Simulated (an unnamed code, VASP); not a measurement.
# One calculation of GeH4, two programs

INCAR

```
PREC     = Accurate       # precision mode
ENCUT    = 410            # plane-wave cutoff, eV
EDIFF    = 1E-6           # SCF threshold, eV
ISMEAR   = 0              # smearing method
SIGMA    = 0.005          # smearing width, eV
LREAL    = False          # projectors in reciprocal space
LASPH    = True           # aspherical terms in the spheres
NELM     = 120            # most SCF steps
ALGO     = Normal         # electronic algorithm
ISIF     = 2              # what is computed and relaxed
LWAVE    = False          # write WAVECAR
LCHARG   = False          # write CHGCAR
GGA      = PE             # functional
NBANDS   = 17             # bands
GGA_COMPAT= False        
NELMDL   = -8
```

The input KPOINTS:

```
regular mesh
0
Gamma
  1 1 1
```

Contents of POSCAR:

```
GeH4
1.0
   12.8008860920      0.0000000000      0.0000000000
    0.0000000000     13.3008860920      0.0000000000
    0.0000000000      0.0000000000     13.8008860920
Ge H
1 4
Direct
    0.5028834600      0.5048254300      0.5007971300
    0.4043882200      0.4687416400      0.4477781800
    0.4778818700      0.5208524400      0.6084536300
    0.5892351000      0.4254650000      0.4907398800
    0.5399697300      0.6042839600      0.4561361000
```

Input for the unnamed code:

```yaml
crystal:
  lattice:
    - [12.800886092, 0.0, 0.0]
    - [0.0, 13.300886092, 0.0]
    - [0.0, 0.0, 13.800886092]
  atoms:
    - { symbol: Ge, position: [0.50288346, 0.50482543, 0.50079713] }
    - { symbol: H, position: [0.40438822, 0.46874164, 0.44777818] }
    - { symbol: H, position: [0.47788187, 0.52085244, 0.60845363] }
    - { symbol: H, position: [0.5892351, 0.425465, 0.49073988] }
    - { symbol: H, position: [0.53996973, 0.60428396, 0.4561361] }
hamiltonian:
  xc: pbe
kpoints:
  mp_grid: { grid: [1, 1, 1] }
scf:
  occupations: { method: gaussian, width: 0.005 }
  max_iter: 140
  lower_state_search: "off"
output:
  forces: true
```

Alike in both runs: task single point; functional PBE; k mesh 1 × 1 × 1; occupations gaussian, width 0.005 eV; no spin polarisation.

```csv
,VASP,unnamed code
version,VASP 6.6.1,unnamed code
potentials or method,"VASP PAW PBE potentials, release 64 (Ge_d, H)","scalar-relativistic, plane waves, PAW"
plane-wave cutoff (eV),410,420
valence electrons in the cell,18,18
```

|  | VASP | unnamed code | unnamed code less VASP |
| --- | --- | --- | --- |
| rms of the force components (eV/Å) | 0.012 | 0.002 | -0.0100 |

Atom by atom the forces differ by 0.014 eV/Å (rms over components).

Time and hardware:

- unnamed code: 2.3 s of wall time on 1 NVIDIA H100 GPU, with 2 threads of an AMD EPYC 7R13 (Zen 3).

Each time is that of a single run on a shared host, so it is rough. A run may also have computed things that aren't shown. The unnamed code was a development build.
